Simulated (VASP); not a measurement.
A run of VASP 6.6.1:

The input INCAR:

```
SYSTEM = LaAl3N2
PREC = Accurate ; ENCUT = 600
EDIFF = 1E-6 ; ISMEAR = 0
SIGMA = 0.2 ; LREAL = .False.
LASPH = .True. ; NELM = 200
ALGO = Normal ; ISIF = 2
LWAVE = .False. ; LCHARG = .False.
GGA = PE ; NBANDS = 24
GGA_COMPAT = .False. ; LMAXMIX = 6
```

File KPOINTS:

```
regular mesh
0
Gamma
  4 4 4
  0 0 0
```

The input POSCAR:

```
LaAl3N2
1.0
    2.7380428390     -5.9634892476      0.0000000000
    2.7380428390      5.9634892476      0.0000000000
    0.0000000000      0.0000000000      2.8352203563
La Al N
1 3 2
Direct
    0.5000000000      0.5000000000      0.0000000000
    0.2170968423      0.7829031577      0.0000000000
    0.7829031577      0.2170968423      0.0000000000
    0.0000000000      0.0000000000      0.5000000000
    0.0000000000      0.5000000000      0.5000000000
    0.5000000000      0.0000000000      0.5000000000
```

Potentials or basis: VASP PAW PBE potentials, release 64 (La, Al, N).

Run with:

```sh
$ cat potpaw_PBE.64/La/POTCAR potpaw_PBE.64/Al/POTCAR potpaw_PBE.64/N/POTCAR > POTCAR
$ mpirun -np 1 vasp_std > vasp.out
```

Hardware: 1 thread of Intel Xeon 8481C (shared host).

Question: How long does it take, and how much memory?

Answer: It took 68 s on 1 thread of Intel Xeon 8481C, with other jobs on the host, peak memory 0.29 GiB. Counts: scf iterations 14, k points 21.
